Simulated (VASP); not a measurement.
Wanted: the native input for a VASP 6.6.1 run.

```
Task                   : single point
Functional             : LDA
Potentials or basis    : VASP PAW LDA potentials, release 64 (Si)
Cutoff                 : 520 eV
k mesh                 : 8 × 8 × 8
Occupations            : gaussian, width 0.15 eV
Spin                   : no spin polarisation
Dipole correction      : no
Further INCAR settings : ALGO = Normal; EDIFF = 1e-06; NBANDS = 26
```

The structure of Si lies in POSCAR:

```
Si
1.0
   -3.3657869069      3.3657869069      3.2836945433
    3.3657869069     -3.3657869069      3.2836945433
    3.3657869069      3.3657869069     -3.2836945433
Si
8
Direct
    0.2044837085      0.2044837085      0.2044837085
    0.5000000000      0.0000000000      0.2955162915
    0.2955162915      0.5000000000      0.0000000000
    0.0000000000      0.2955162915      0.5000000000
    0.7955162915      0.7955162915      0.7955162915
    0.5000000000      0.0000000000      0.7044837085
    0.7044837085      0.5000000000      0.0000000000
    0.0000000000      0.7044837085      0.5000000000
```

This cell differs from its parent crystal: strain +0.0250 x Voigt [1, 1, 0, 0, 0, 0].

One way to write it, as run:

INCAR

```
PREC     = Accurate       # precision mode
ENCUT    = 520            # plane-wave cutoff, eV
EDIFF    = 1E-6           # SCF threshold, eV
ISMEAR   = 0              # smearing method
SIGMA    = 0.15           # smearing width, eV
LREAL    = F              # projectors in reciprocal space
LASPH    = T              # aspherical terms in the spheres
NELM     = 100            # most SCF steps
ALGO     = Normal         # electronic algorithm
ISIF     = 2              # what is computed and relaxed
LWAVE    = F              # write WAVECAR
LCHARG   = F              # write CHGCAR
NBANDS   = 26             # bands
```

KPOINTS

```
Automatic mesh
0
Gamma
  8 8 8
```

Potentials or basis: VASP PAW LDA potentials, release 64 (Si).

Run with:

```console
$ cat potpaw_LDA.64/Si/POTCAR > POTCAR
$ mpirun -np 1 vasp_std > vasp.out
```

Results of the run:

* Pressure: -4.6 GPa
* Largest force: 0.232 eV/Å
* Band gap on the k mesh: zero (bands 16 and 17 overlap by 0.16 eV)

Caveat: the cell differs from its parent crystal (strain +0.0250 x Voigt [1, 1, 0, 0, 0, 0]); the cell stands under tension; semilocal functionals underestimate gaps, and a narrow one can read as zero.

Wall time 4.5 min on 1 thread of Intel(R) Xeon(R) Platinum 8488C (Sapphire Rapids) (shared host), peak memory 0.4 GiB.
